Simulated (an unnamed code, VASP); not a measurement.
## TeAs2 in VASP and in the unnamed code

INCAR

```
ALGO = Normal
EDIFF = 1E-6
ENCUT = 520
GGA = PS
ISIF = 2
ISMEAR = -1
LASPH = True
LCHARG = False
LREAL = False
LWAVE = False
NBANDS = 25
NELM = 80
PREC = Accurate
SIGMA = 0.02
```

KPOINTS

```
k-points
0
Gamma
  8 8 8
```

POSCAR

```
TeAs2
1.0
   -3.5564540000      3.5564540000      2.9405160000
    3.5564540000     -3.5564540000      2.9405160000
    3.5564540000      3.5564540000     -2.9405160000
Te As
2 4
Direct
    0.7500000000      0.2500000000      0.5000000000
    0.0000000000      0.0000000000      0.0000000000
    0.3750000000      0.6250000000      0.2500000000
    0.3750000000      0.1250000000      0.7500000000
    0.3750000000      0.6250000000      0.7500000000
    0.8750000000      0.6250000000      0.2500000000
```

Input for the unnamed code:

```yaml
crystal:
  lattice:
    - [-3.556454, 3.556454, 2.940516]
    - [3.556454, -3.556454, 2.940516]
    - [3.556454, 3.556454, -2.940516]
  atoms:
    - { symbol: Te, position: [0.75, 0.25, 0.5] }
    - { symbol: Te, position: [0.0, 0.0, 0.0] }
    - { symbol: As, position: [0.375, 0.625, 0.25] }
    - { symbol: As, position: [0.375, 0.125, 0.75] }
    - { symbol: As, position: [0.375, 0.625, 0.75] }
    - { symbol: As, position: [0.875, 0.625, 0.25] }
basis:
  ecutwfc: 420
kpoints:
  mp_grid: { grid: [8, 8, 8] }
hamiltonian:
  xc: pbesol
scf:
  occupations: { method: fermi_dirac, width: 0.02 }
output:
  forces: true
  stress: true
  eigenvalues: true
```

Alike in both runs: task single point; functional PBEsol; k mesh 8 × 8 × 8; occupations fermi-dirac, width 0.02 eV; no spin polarisation.

```csv
,VASP,unnamed code
version,VASP 6.6.1,unnamed code
potentials or method,"VASP PAW PBE potentials, release 64 (Te, As)","scalar-relativistic, plane waves, PAW"
plane-wave cutoff (eV),520,420
valence electrons in the cell,32,92
```

```csv
,VASP,unnamed code,unnamed code less VASP
gap on the k mesh at the Fermi level (eV),none,none,-
pressure (GPa),-3.7,-3.8,-0.10
"traceless stress, the component that is largest in VASP (GPa)",-0.79,-0.84,-0.050
```

VASP's potentials were made for PBE, not for PBEsol. A gap of «none» marks a metal or a gap that the smearing closes. VASP's potentials hold 32 valence electrons a cell and the unnamed code's 92, so a difference there can come from the potentials and not from the codes.

Neither program's run includes spin-orbit coupling.

Cost of the runs:

- unnamed code: 8.3 s of wall time on 1 thread of an AMD EPYC 9R45 (Zen 5), started by `dft run input.yaml --threads 1 --pin off --max-ram 2560MiB --backend cpu --events-out ev --progress --plain --runs-dir out`.

Each time is that of a single run on a host shared with other jobs, which can slow it. A time includes anything else that the run computed. The unnamed code was a development build.
